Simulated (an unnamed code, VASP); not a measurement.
## LiNbO3 in VASP and in the unnamed code

The input INCAR:

```
ALGO     = Normal         # electronic algorithm
EDIFF    = 1E-6           # SCF threshold, eV
ENCUT    = 520            # plane-wave cutoff, eV
GGA      = PE             # functional
ISIF     = 2              # what is computed and relaxed
ISMEAR   = 0              # smearing method
LASPH    = True           # aspherical terms in the spheres
LCHARG   = True           # write CHGCAR
LELF     = True           # ELF
LREAL    = False          # projectors in reciprocal space
LVHAR    = True         
LWAVE    = False          # write WAVECAR
NBANDS   = 45             # bands
NELM     = 100            # most SCF steps
PREC     = Accurate       # precision mode
SIGMA    = 0.05           # smearing width, eV
```

Contents of KPOINTS:

```
k-points
0
Gamma
  6 6 6
```

POSCAR

```
LiNbO3
1.0
    2.5559574486      1.4756827210      4.8005992799
   -2.5559574486      1.4756827210      4.8005992799
    0.0000000000     -2.9513654419      4.8005992799
Li Nb O
2 2 6
Direct
    0.2500000000      0.2500000000      0.2500000000
    0.7500000000      0.7500000000      0.7500000000
    0.0000000000      0.0000000000      0.0000000000
    0.5000000000      0.5000000000      0.5000000000
    0.1303353734      0.3696646266      0.7500000000
    0.7500000000      0.1303353734      0.3696646266
    0.3696646266      0.7500000000      0.1303353734
    0.8696646266      0.6303353734      0.2500000000
    0.2500000000      0.8696646266      0.6303353734
    0.6303353734      0.2500000000      0.8696646266
```

Input for the unnamed code:

```yaml
crystal:
  lattice:
    - [2.5559574486, 1.475682721, 4.8005992799]
    - [-2.5559574486, 1.475682721, 4.8005992799]
    - [0.0, -2.9513654419, 4.8005992799]
  atoms:
    - { symbol: Li, position: [0.25, 0.25, 0.25] }
    - { symbol: Li, position: [0.75, 0.75, 0.75] }
    - { symbol: Nb, position: [0.0, 0.0, 0.0] }
    - { symbol: Nb, position: [0.5, 0.5, 0.5] }
    - { symbol: O, position: [0.1303353734, 0.3696646266, 0.75] }
    - { symbol: O, position: [0.75, 0.1303353734, 0.3696646266] }
    - { symbol: O, position: [0.3696646266, 0.75, 0.1303353734] }
    - { symbol: O, position: [0.8696646266, 0.6303353734, 0.25] }
    - { symbol: O, position: [0.25, 0.8696646266, 0.6303353734] }
    - { symbol: O, position: [0.6303353734, 0.25, 0.8696646266] }
basis:
  ecutwfc: 520.0
kpoints:
  mp_grid: { grid: [6, 6, 6] }
hamiltonian:
  xc: pbe
  pseudopotentials: { kind: paw, paw: { folder: soft_1 } }
scf:
  occupations: { method: gaussian, width: 0.05 }
output:
  forces: true
  stress: true
  eigenvalues: true
```

Alike in both runs: task single point; functional PBE; k mesh 6 × 6 × 6; occupations gaussian, width 0.05 eV; no spin polarisation.

```csv
,VASP,unnamed code
version,VASP 6.6.1,unnamed code
potentials or method,"VASP PAW PBE potentials, release 64 (Li_sv, Nb_sv, O)","scalar-relativistic, plane waves, PAW"
plane-wave cutoff (eV),520,520
valence electrons in the cell,68,68
```

VASP gave:

| Item | Value |
| --- | --- |
| gap on the k mesh at the Fermi level (eV) | 2.38 |
| least direct gap on the mesh (eV) | 2.53 |
| rms of the force components (eV/Å) | 0.026 |

Task: What did the unnamed code give for the same quantities?

Result: gap on the k mesh at the Fermi level (eV): 2.40; least direct gap on the mesh (eV): 2.54; rms of the force components (eV/Å): 0.036.

Atom by atom the forces differ by 0.011 eV/Å (rms over components). With one functional, cell and mesh, what is left measures potentials, basis and numerics.

Noted on VASP's run: the cutoff is under 1.25 times that of the potentials, so the pressure is a little rough.

How long it took:

- unnamed code: 15 s of wall time on 2 threads of an Arm Neoverse N1, started by `dft run input.yaml --threads 2 --pin off --max-ram 4096MiB --backend cpu --events-out ev --progress --plain --runs-dir out`.

Each time is that of a single run on a host shared with other jobs, which can slow it. A time includes anything else that the run computed. The unnamed code was a development build. These times show the scale of the cost.
